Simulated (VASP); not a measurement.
Wanted: the native input for a VASP 6.6.1 run.

```
Task                   : single point
Functional             : PBEsol
Potentials or basis    : VASP PAW PBE potentials, release 64 (Zr_sv, H)
Cutoff                 : 500 eV
k mesh                 : 4 × 4 × 4
Occupations            : fermi-dirac, width 0.1 eV
Spin                   : no spin polarisation
Dipole correction      : no
Further INCAR settings : ALGO = Normal; EDIFF = 1e-06; NBANDS = 16
```

The structure of ZrH3 lies in POSCAR:

```
ZrH3
1.0
    3.1260380000      0.0000000000      0.0000000000
    0.0000000000      3.1260380000      0.0000000000
    0.0000000000      0.0000000000      3.1260380000
Zr H
1 3
Direct
    0.0000179393      0.0001359050     -0.0000778187
   -0.0009470804      0.4857273339      0.4993731112
    0.4979625862     -0.0063471677      0.5037722759
    0.5013609903      0.5083204368      0.0038972022
```

These files were run (other wordings do the same):

INCAR

```
SYSTEM = ZrH3
ALGO     = Normal         ! electronic algorithm
EDIFF    = 1E-6           ! SCF threshold, eV
ENCUT    = 500            ! plane-wave cutoff, eV
GGA      = PS             ! functional
GGA_COMPAT= .FALSE.      
ISIF     = 2              ! what is computed and relaxed
ISMEAR   = -1             ! smearing method
LASPH    = .TRUE.         ! aspherical terms in the spheres
LCHARG   = .FALSE.        ! write CHGCAR
LREAL    = .FALSE.        ! projectors in reciprocal space
LWAVE    = .FALSE.        ! write WAVECAR
NBANDS   = 16             ! bands
NELM     = 120            ! most SCF steps
PREC     = Accurate       ! precision mode
SIGMA    = 0.1            ! smearing width, eV
```

KPOINTS

```
k-points
0
G
  4 4 4
  0 0 0
```

Potentials or basis: VASP PAW PBE potentials, release 64 (Zr_sv, H).

Launch:

```sh
$ cat potpaw_PBE.64/Zr_sv/POTCAR potpaw_PBE.64/H/POTCAR > POTCAR
$ mpirun -np 1 vasp_std > vasp.out
```

Results of the run:

| Property | Result |
| --- | --- |
| Pressure | -3.8 GPa |
| Largest force | 0.077 eV/Å |

Caveat: the k points lie up to 0.50 Å⁻¹ apart; the PAW data sets were made with another functional, which shifts forces and pressure a little.

Run time: 14 s on 1 thread of Intel Xeon 8259CL, with other jobs on the host, peak memory 0.14 GiB.
